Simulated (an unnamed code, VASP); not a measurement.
# Two plane-wave programs on SiC4

INCAR

```
SYSTEM = SiC4
PREC = Accurate
ENCUT = 600
EDIFF = 1E-7
ISMEAR = 0
SIGMA = 0.1
LREAL = .False.
LASPH = .True.
NELM = 100
ALGO = Normal
ISIF = 3
LWAVE = .False.
LCHARG = .False.
GGA = PE
IBRION = 2
NSW = 90
EDIFFG = -0.04
```

KPOINTS

```
regular mesh
0
Gamma
  6 6 1
  0 0 0
```

Contents of POSCAR:

```
SiC4
1.0
    2.6648805700      0.0000000000      0.0000000000
   -1.3324402900      2.3078542700      0.0000000000
    0.0000000000      0.0000000000     21.6100261100
Si C
2 8
Direct
    0.6666666700      0.3333333300      0.1500000000
    0.3333333300      0.6666666700      0.8500000000
    0.6666666700      0.3333333300      0.9500000000
    0.6666666700      0.3333333300      0.3500000000
    0.6666666700      0.3333333300      0.5500000000
    0.6666666700      0.3333333300      0.7500000000
    0.3333333300      0.6666666700      0.0500000000
    0.3333333300      0.6666666700      0.2500000000
    0.3333333300      0.6666666700      0.4500000000
    0.3333333300      0.6666666700      0.6500000000
```

Input for the unnamed code:

```yaml
crystal:
  lattice:
    - [2.66488057, 0.0, 0.0]
    - [-1.33244029, 2.30785427, 0.0]
    - [0.0, 0.0, 21.61002611]
  atoms:
    - { symbol: Si, position: [0.66666667, 0.33333333, 0.15] }
    - { symbol: Si, position: [0.33333333, 0.66666667, 0.85] }
    - { symbol: C, position: [0.66666667, 0.33333333, 0.95] }
    - { symbol: C, position: [0.66666667, 0.33333333, 0.35] }
    - { symbol: C, position: [0.66666667, 0.33333333, 0.55] }
    - { symbol: C, position: [0.66666667, 0.33333333, 0.75] }
    - { symbol: C, position: [0.33333333, 0.66666667, 0.05] }
    - { symbol: C, position: [0.33333333, 0.66666667, 0.25] }
    - { symbol: C, position: [0.33333333, 0.66666667, 0.45] }
    - { symbol: C, position: [0.33333333, 0.66666667, 0.65] }
basis:
  ecutwfc: 420
kpoints:
  mp_grid: { grid: [6, 6, 1] }
hamiltonian:
  xc: pbe
scf:
  occupations: { method: gaussian, width: 0.1 }
  lower_state_search: "off"
output:
  forces: true
  stress: true
  eigenvalues: true
relax:
  adjacent_minimum: "off"
  f_tol: 0.04
  max_steps: 70
  cell: { stress_tol: 0.4 }
```

Alike in both runs: task relaxation of cell and atoms; functional PBE; k mesh 6 × 6 × 1; occupations gaussian, width 0.1 eV; no spin polarisation.

```csv
,VASP,unnamed code
version,VASP 6.6.1,unnamed code
potentials or method,"VASP PAW PBE potentials, release 64 (Si, C)","scalar-relativistic, plane waves, PAW"
plane-wave cutoff (eV),600,420
valence electrons in the cell,40,40
```

```tsv
	VASP	unnamed code	unnamed code less VASP
gap on the k mesh at the Fermi level, each at its own relaxed structure (eV)	0.01	0.04	+0.025
relaxed volume (Å³/atom)	13.25	12.74	-0.505
relaxed length of the cell vector where the two differ most in proportion (Å)	25.053	24.115	-0.9381
```

The k mesh is coarse, so the values compare programs but aren't converged.

How long it took:

- unnamed code: 91 s of wall time on 1 thread of an Intel Xeon at 2.7 GHz, started by `dft run input.yaml --threads 1 --pin off --max-ram 2560MiB --backend cpu --events-out ev --progress --plain --runs-dir out`.

Each time is that of a single run on a host shared with other jobs, which can slow it. The unnamed code's time covers its whole relaxation, of 30 steps. The unnamed code was a development build.
